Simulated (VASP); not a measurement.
# TiO (P-6m2) in VASP: a series of runs

Runs on TiO. Level: PBEsol. Tasks: single point.

Everything below comes from runs of VASP 6.6.1. Logs are shortened: lines on timing, memory, paths and dates and some standing lists are left out, and cuts for length are marked.

## Step 1: The cell of the first run

It takes space group P-6m2 (No. 187, hexagonal). Conventional cell: a = 3.031 Å, b = 3.031 Å, c = 3.238 Å, α = 90.00°, β = 90.00°, γ = 120.00°. Within 3.1 Å of Ti (site symmetry -6m2) lie 6 O at 2.38 Å and 6 Ti at 3.03 Å. O (site symmetry -6m2) has 6 Ti at 2.38 Å and 6 O at 3.03 Å within 3.1 Å.

## Step 2: Single point, PBEsol

INCAR reads:

```
SYSTEM = TiO
PREC     = Accurate       ! precision mode
ENCUT    = 520            ! plane-wave cutoff, eV
EDIFF    = 1E-6           ! SCF threshold, eV
ISMEAR   = 0              ! smearing method
SIGMA    = 0.5            ! smearing width, eV
LREAL    = .False.        ! projectors in reciprocal space
LASPH    = .True.         ! aspherical terms in the spheres
NELM     = 100            ! most SCF steps
ALGO     = Normal         ! electronic algorithm
ISIF     = 2              ! what is computed and relaxed
LWAVE    = .False.        ! write WAVECAR
LCHARG   = .False.        ! write CHGCAR
GGA      = PS             ! functional
NBANDS   = 16             ! bands
```

KPOINTS reads:

```
Automatic mesh
0
Gamma
  18 18 14
  0 0 0
```

POSCAR reads:

```
TiO
1.0
    3.0309987015      0.0000000000      0.0000000000
   -1.5154993507      2.6249218743      0.0000000000
    0.0000000000      0.0000000000      3.2377000000
Ti O
1 1
Direct
    0.6666666667      0.3333333333      0.0000000000
    0.0000000000      0.0000000000      0.5000000000
```

Potentials or basis: VASP PAW PBE potentials, release 64 (Ti_sv, O).

Run with:

```
cat potpaw_PBE.64/Ti_sv/POTCAR potpaw_PBE.64/O/POTCAR > POTCAR
mpirun -np 1 vasp_std > vasp.out
```

OUTCAR:

```text
SYSTEM = TiO
   PREC = Accurate
   ENCUT = 520
   EDIFF = 1E-6
   ISMEAR = 0
   LREAL = .False.
   LASPH = .True.
   NELM = 100
   ISIF = 2
   GGA = PS

 ion  position               nearest neighbor table
   1  0.667  0.333  0.000-   2 2.38   2 2.38   2 2.38   2 2.38   2 2.38   2 2.38
   2  0.000  0.000  0.500-   1 2.38   1 2.38   1 2.38   1 2.38   1 2.38   1 2.38

  LATTYP: Found a hexagonal cell.
 ALAT       =     3.0309987015
 C/A-ratio  =     1.0681957727

  Lattice vectors:

 A1 = (   3.0309987015,   0.0000000000,   0.0000000000)
 A2 = (  -1.5154993507,   2.6249218743,   0.0000000000)
 A3 = (   0.0000000000,   0.0000000000,   3.2377000000)

Analysis of symmetry for initial positions (statically):
=====================================================================
 Subroutine PRICEL returns:
 Original cell was already a primitive cell.

 Routine SETGRP: Setting up the symmetry group for a
 hexagonal supercell.

 Subroutine GETGRP returns: Found 12 space group operations
 (whereof 12 operations were pure point group operations)
 out of a pool of 24 trial point group operations.

The static configuration has the point symmetry D_3h.

Analysis of symmetry for dynamics (positions and initial velocities):
=====================================================================
 Subroutine PRICEL returns:
 Original cell was already a primitive cell.

 Routine SETGRP: Setting up the symmetry group for a
 hexagonal supercell.

 Subroutine GETGRP returns: Found 12 space group operations
 (whereof 12 operations were pure point group operations)
 out of a pool of 24 trial point group operations.

The dynamic configuration has the point symmetry D_3h.

 Subroutine INISYM returns: Found 12 space group operations
 (whereof 12 operations are pure point group operations),
 and found     1 'primitive' translations

----------------------------------------------------------------------------------------

                                     Primitive cell

  volume of cell :      25.7596

  direct lattice vectors                    reciprocal lattice vectors
     3.030998702  0.000000000  0.000000000     0.329924259  0.190481860  0.000000000
    -1.515499351  2.624921874  0.000000000     0.000000000  0.380963719  0.000000000
     0.000000000  0.000000000  3.237700000     0.000000000  0.000000000  0.308861229

  length of vectors
     3.030998702  3.030998701  3.237700000     0.380963719  0.380963719  0.308861229

  position of ions in fractional coordinates (direct lattice)
     0.666666667  0.333333333  0.000000000
     0.000000000  0.000000000  0.500000000

  ion indices of the primitive-cell ions
   primitive index   ion index
                 1           1
                 2           2

----------------------------------------------------------------------------------------

 KPOINTS: Automatic mesh

Automatic generation of k-mesh.
 Grid dimensions read from file:
 generate k-points for:   18   18   14

 Generating k-lattice:

  Cartesian coordinates                     Fractional coordinates (reciprocal lattice)
     0.018329125  0.010582326  0.000000000     0.055555556  0.000000000  0.000000000
     0.000000000  0.021164651  0.000000000     0.000000000  0.055555556  0.000000000
     0.000000000  0.000000000  0.022061516     0.000000000  0.000000000  0.071428571

  Length of vectors
     0.021164651  0.021164651  0.022061516

  Shift w.r.t. Gamma in fractional coordinates (k-lattice)
     0.000000000  0.000000000  0.000000000

 Subroutine IBZKPT returns following result:
 ===========================================

 Found    296 irreducible k-points:

 Following reciprocal coordinates:
            Coordinates               Weight
  0.000000  0.000000  0.000000      1.000000
  0.055556 -0.000000  0.000000      6.000000
  0.111111 -0.000000  0.000000      6.000000
  0.166667  0.000000  0.000000      6.000000
  0.222222  0.000000  0.000000      6.000000
  0.277778  0.000000  0.000000      6.000000
[... 16 lines left out ...]
  0.333333  0.111111  0.000000     12.000000
  0.388889  0.111111  0.000000     12.000000
 [... further k-points ...]
   k-points           NKPTS =    296   k-points in BZ     NKDIM =    296   number of bands    NBANDS=     16
   number of dos      NEDOS =    301   number of ions     NIONS =      2
   total plane-waves  NPLWV =  13824
   dimension x,y,z NGX =    24 NGY =   24 NGZ =   24
   dimension x,y,z NGXF=    48 NGYF=   48 NGZF=   48
   ions per type =               1   1
   NGX,Y,Z   is equivalent  to a cutoff of  13.16, 13.16, 12.32 a.u.
   NGXF,Y,Z  is equivalent  to a cutoff of  26.33, 26.33, 24.65 a.u.
 SYSTEM =  TiO
   PREC   = accura    normal or accurate (medium, high low for compatibility)
   ISTART =      0    job   : 0-new  1-cont  2-samecut
   ICHARG =      2    charge: 1-file 2-atom 10-const
   ISPIN  =      1    spin polarized calculation?
   LNONCOLLINEAR =      F non collinear calculations
   LSORBIT =      F    spin-orbit coupling
   LASPH  =      T    aspherical Exc in radial PAW
   ENCUT  =  520.0 eV  38.22 Ry    6.18 a.u.   5.64  5.64  6.02*2*pi/ulx,y,z
   NELM   =    100;   NELMIN=  2; NELMDL= -5     # of ELM steps
   EDIFF  = 0.1E-05   stopping-criterion for ELM
   LREAL  =      F    real-space projection
   EDIFFG = 0.1E-04   stopping-criterion for IOM
   NSW    =      0    number of steps for IOM
   IBRION =     -1    ionic relax: 0-MD 1-quasi-New 2-CG
   NFREE  =      0    steps in history (QN), initial steepest desc. (CG)
   ISIF   =      2    stress and relaxation
   ISYM   =      2    0-nonsym 1-usesym 2-fastsym
   POTIM  = 0.5000    time-step for ionic-motion
   TEBEG  =    0.0;   TEEND  =   0.0 temperature during run
   PSTRESS=    0.0 pullay stress
   NELECT =      18.0000    total number of electrons
   NUPDOWN=      -1.0000    fix difference up-down
   EMIN   =  10.00;   EMAX   =-10.00  energy-range for DOS
   EFERMI =   0.00;   METHOD = LEGACY
   ISMEAR =     0;   SIGMA  =   0.50  broadening in eV -4-tet -1-fermi 0-gaus
   EFERMI_NEDOS =   21; number of points for ismear=-14 and -15
   IALGO  =     38    algorithm
   IMIX   =      4    mixing-type and parameters
     AMIX     =   0.40;   BMIX     =  1.00
     AMIX_MAG =   1.60;   BMIX_MAG =  1.00
  volume/ion in A,a.u.               =      12.88        86.92
  Fermi-wavevector in a.u.,A,eV,Ry     =   1.452734  2.745269 28.714224  2.110436
  Thomas-Fermi vector in A             =   2.570082
   LORBIT       =      0    0 simple, 1 ext, 2 COOP (PROOUT), +10 PAW based schemes
   GGA     = PS    functional components
   LHFCALC =     F    Hartree Fock is set to
   AEXX    =    0.0000 exact exchange contribution
   IVDW    =     0    specifies the selected vdW correction
   LEPSILON=     F    determine dielectric tensor
   LRPA    =     F    only Hartree local field effects (RPA)
 non-spin polarized calculation
 Gauss-broadening in eV      SIGMA  =   0.50
  energy-cutoff  :      520.00
  volume of cell :       25.76
 maximum number of plane-waves:       721
 NGX is ok and might be reduce to    24
   NGX = 11   NGY = 11   NGZ = 13

 number of electron      18.0000004 magnetization

 Free energy of the ion-electron system (eV)
  ---------------------------------------------------
  ext. energy  EPLUGINS =         0.00000000
  ---------------------------------------------------
  free energy    TOTEN  =       -17.57931376 eV

  energy without entropy =      -17.48197793  energy(sigma->0) =      -17.53064585

 E-fermi :   7.3597     XC(G=0): -11.5468

 val. band max:        7.3143350416   @ k =   0.3333   0.3333   0.0714
 cond. band min:       7.4160842335   @ k =   0.3333   0.3333   0.0000
 fundamental gap:      0.1017491919
 Fermi energy:         7.3597051241

 k-point     1 :       0.0000    0.0000    0.0000
  band No.  band energies     occupation
      1     -50.3199      2.00000
      2     -26.7213      2.00000
      3     -26.3890      2.00000
      4     -26.3890      2.00000
      5     -12.1214      2.00000
      6       2.9941      2.00000
[... 8 lines left out ...]
     15      19.7319      0.00000
     16      21.4297      0.00000

 k-point     2 :       0.0556   -0.0000    0.0000
  band No.  band energies     occupation
      1     -50.3184      2.00000
      2     -26.7198      2.00000
      3     -26.4001      2.00000
      4     -26.3915      2.00000
      5     -12.0993      2.00000
      6       2.9740      2.00000
[... 8 lines left out ...]
     15      19.7324      0.00000
     16      21.3977      0.00000

 k-point     3 :       0.1111   -0.0000    0.0000
  band No.  band energies     occupation
      1     -50.3141      2.00000
      2     -26.7154      2.00000
      3     -26.4323      2.00000
      4     -26.3986      2.00000
      5     -12.0358      2.00000
      6       2.9175      2.00000
[... 8 lines left out ...]
     15      19.7184      0.00000
     16      21.3191      0.00000

 k-point     4 :       0.1667    0.0000    0.0000
  band No.  band energies     occupation
      1     -50.3074      2.00000
      2     -26.7088      2.00000
      3     -26.4812      2.00000
      4     -26.4095      2.00000
      5     -11.9379      2.00000
      6       2.6082      2.00000
[... 8 lines left out ...]
     15      19.6266      0.00000
     16      21.2364      0.00000
[... 324 lines left out ...]
 k-point    22 :       0.2778    0.1111    0.0000
  band No.  band energies     occupation
      1     -50.2803      2.00000
      2     -26.6817      2.00000
      3     -26.6602      2.00000
      4     -26.4714      2.00000
      5     -11.5234      2.00000
      6       1.2591      2.00000
[... 8 lines left out ...]
     15      17.8294      0.00000
     16      20.0875      0.00000

 k-point    23 :       0.3333    0.1111    0.0000
  band No.  band energies     occupation
      1     -50.2740      2.00000
      2     -26.7009      2.00000
      3     -26.6755      2.00000
      4     -26.4854      2.00000
      5     -11.4245      2.00000
      6       1.0032      2.00000
[... 8 lines left out ...]
     15      16.9943      0.00000
     16      19.9617      0.00000

 k-point    24 :       0.3889    0.1111    0.0000
  band No.  band energies     occupation
      1     -50.2699      2.00000
      2     -26.7273      2.00000
      3     -26.6714      2.00000
      4     -26.4945      2.00000
      5     -11.3590      2.00000
      6       0.8432      2.00000
[... 8 lines left out ...]
     15      16.2913      0.00000
     16      19.8721      0.00000

 [... further k-points ...]

------------------------ aborting loop because EDIFF is reached ----------------------------------------

  FORCE on cell =-STRESS in cart. coord.  units (eV):
  Direction    XX          YY          ZZ          XY          YZ          ZX
  --------------------------------------------------------------------------------------
  -------------------------------------------------------------------------------------
  Total       -5.3130064     -5.3130064     -8.5044269     -0.0000000     -0.0000000     -0.0000000
  in kB     -330.4548889   -330.4548889   -528.9527702     -0.0000000     -0.0000000     -0.0000000
  external PRESSURE =    -396.6208493 kB  Pullay stress =       0.0000000 kB

 VOLUME and BASIS-vectors are now :
 -----------------------------------------------------------------------------
  energy-cutoff  :      520.00
  volume of cell :       25.76
      direct lattice vectors                 reciprocal lattice vectors
     3.030998702  0.000000000  0.000000000     0.329924259  0.190481860  0.000000000
    -1.515499351  2.624921874  0.000000000     0.000000000  0.380963719  0.000000000
     0.000000000  0.000000000  3.237700000     0.000000000  0.000000000  0.308861229

 POSITION                                       TOTAL-FORCE (eV/Angst)
 -----------------------------------------------------------------------------------
      1.51550      0.87497      0.00000         0.000000     -0.000000      0.000000
      0.00000      0.00000      1.61885        -0.000000      0.000000      0.000000
 -----------------------------------------------------------------------------------
    total drift:                               -0.000000      0.000000      0.000000

  FREE ENERGIE OF THE ION-ELECTRON SYSTEM (eV)
  ---------------------------------------------------
  free  energy   TOTEN  =       -17.5793137584 eV

  energy  without entropy=      -17.4819779324  energy(sigma->0) =      -17.53064585
```

Run time: 38 s. Hardware: 1 thread of Intel Xeon 6975P-C (Granite Rapids), shared host; peak memory 0.23 GiB.

Results:

| Property | Result |
| --- | --- |
| Free energy | -17.5793 eV |
| Pressure | -39.7 GPa |

Stress tensor (GPa, compression positive):
```
-33.05   0.00   0.00
  0.00 -33.05   0.00
  0.00   0.00 -52.90
```

Levels at points of the mesh, in eV from the Fermi level:
```
           k point  band 7  band 8  band 9  band 10  band 11  band 12
(0.00, 0.00, 0.00)   -3.73   -3.73   -2.28     0.62     1.10     1.10
(0.50, 0.00, 0.00)   -4.93   -3.76   -1.55     1.19     1.57     1.92
(0.00, 0.00, 0.50)   -3.50   -3.50    0.16     0.18     0.18     1.63
(0.50, 0.00, 0.50)   -5.92   -4.46   -0.72     1.03     1.97     2.24
```

Caveat: the cell stands under tension; so wide a smearing shifts energies and pressures; the PAW data sets were made with another functional, which shifts forces and pressure a little; semilocal functionals often make such compounds metallic where correlation or magnetic order opens a gap, which also shifts bond lengths.

## Step 3: Single point, PBEsol

INCAR reads:

```
SYSTEM = TiO
PREC     = Accurate       ! precision mode
ENCUT    = 520            ! plane-wave cutoff, eV
EDIFF    = 1E-7           ! SCF threshold, eV
ISMEAR   = -1             ! smearing method
SIGMA    = 0.1            ! smearing width, eV
LREAL    = .FALSE.        ! projectors in reciprocal space
LASPH    = .TRUE.         ! aspherical terms in the spheres
NELM     = 80             ! most SCF steps
ALGO     = Normal         ! electronic algorithm
ISIF     = 2              ! what is computed and relaxed
LWAVE    = .FALSE.        ! write WAVECAR
LCHARG   = .FALSE.        ! write CHGCAR
GGA      = PS             ! functional
NBANDS   = 16             ! bands
```

KPOINTS reads:

```
regular mesh
0
G
  18 18 14
  0 0 0
```

POSCAR is that of step 2.

Potentials or basis: VASP PAW PBE potentials, release 64 (Ti_sv, O).

Run with:

```
cat potpaw_PBE.64/Ti_sv/POTCAR potpaw_PBE.64/O/POTCAR > POTCAR
mpirun -np 1 vasp_std > vasp.out
```

Run time: 48 s. Hardware: 1 thread of Intel Xeon 6975P-C (Granite Rapids), shared host; peak memory 0.23 GiB.

It converged, with:

```yaml
Free_energy: -17.5552 eV
Pressure: -40.2 GPa
```

Stress tensor (GPa, compression positive):
```
-33.54   0.00   0.00
  0.00 -33.54   0.00
  0.00   0.00 -53.52
```

Levels at points of the mesh, in eV from the Fermi level:
| k point | band 6 | band 7 | band 8 | band 9 | band 10 | band 11 | band 12 | band 13 |
| --- | --- | --- | --- | --- | --- | --- | --- | --- |
| (0.00, 0.00, 0.00) | -4.39 | -3.76 | -3.76 | -2.31 | 0.60 | 1.07 | 1.07 | 1.50 |
| (0.50, 0.00, 0.00) | -6.72 | -4.96 | -3.78 | -1.57 | 1.16 | 1.53 | 1.88 | 2.23 |
| (0.00, 0.00, 0.50) | -7.30 | -3.53 | -3.53 | 0.12 | 0.15 | 0.15 | 1.59 | 1.59 |
| (0.50, 0.00, 0.50) | -6.00 | -5.95 | -4.49 | -0.74 | 1.00 | 1.93 | 2.20 | 2.43 |

Caveat: the cell stands under tension; the PAW data sets were made with another functional, which shifts forces and pressure a little; semilocal functionals often make such compounds metallic where correlation or magnetic order opens a gap, which also shifts bond lengths.

(Continued in part 2 of 2.)
